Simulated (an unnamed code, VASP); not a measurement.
## CaSe: VASP beside the unnamed code

```
CELL_PARAMETERS angstrom
0.00000 2.58230 3.87346
2.58230 0.00000 3.87346
2.58230 2.58230 0.00000
ATOMIC_POSITIONS crystal
Ca 0.00000 0.00000 0.00000
Se 0.50000 0.50000 0.50000
```

Alike in both runs: task single point; functional LDA; k mesh 10 × 10 × 10; occupations gaussian, width 0.05 eV; no spin polarisation.

|  | VASP | unnamed code |
| --- | --- | --- |
| version | VASP 6.6.1 | unnamed code |
| potentials or method | VASP PAW LDA potentials, release 64 (Ca_sv, Se) | scalar-relativistic, plane waves, PAW |
| plane-wave cutoff (eV) | 520 | 420 |
| valence electrons in the cell | 16 | 26 |

The unnamed code gave:

```
gap on the k mesh at the Fermi level (eV)                     : 1.12
least direct gap on the mesh (eV)                             : 1.12
pressure (GPa)                                                : 13.3
traceless stress, the component that is largest in VASP (GPa) : -18.97
```

What did VASP give for the same quantities?

gap on the k mesh at the Fermi level (eV): 1.09; least direct gap on the mesh (eV): 1.09; pressure (GPa): 13.7; traceless stress, the component that is largest in VASP (GPa): -19.44.

LDA's correlation is that of Perdew and Zunger in VASP and of Perdew and Wang (1992) in the unnamed code. VASP's potentials hold 16 valence electrons a cell and the unnamed code's 26, so a difference there can come from the potentials and not from the codes.

Time and hardware:

|  | VASP | unnamed code |
| --- | --- | --- |
| wall time | not given | 3.5 s |
| run on | 1 core | 1 thread |
| processor | Intel Xeon 6975P-C (Granite Rapids) | not recorded |
| launch command | `mpirun -np 1 vasp_std > vasp.out` | `dft run input.yaml --threads 1 --pin off --max-ram 1228MiB --backend cpu --events-out ev --progress --plain --runs-dir out` |

Each run was timed once on a shared host, so it is rough. A run may also have computed things that aren't shown. The unnamed code was a development build. These times show the scale of the cost.
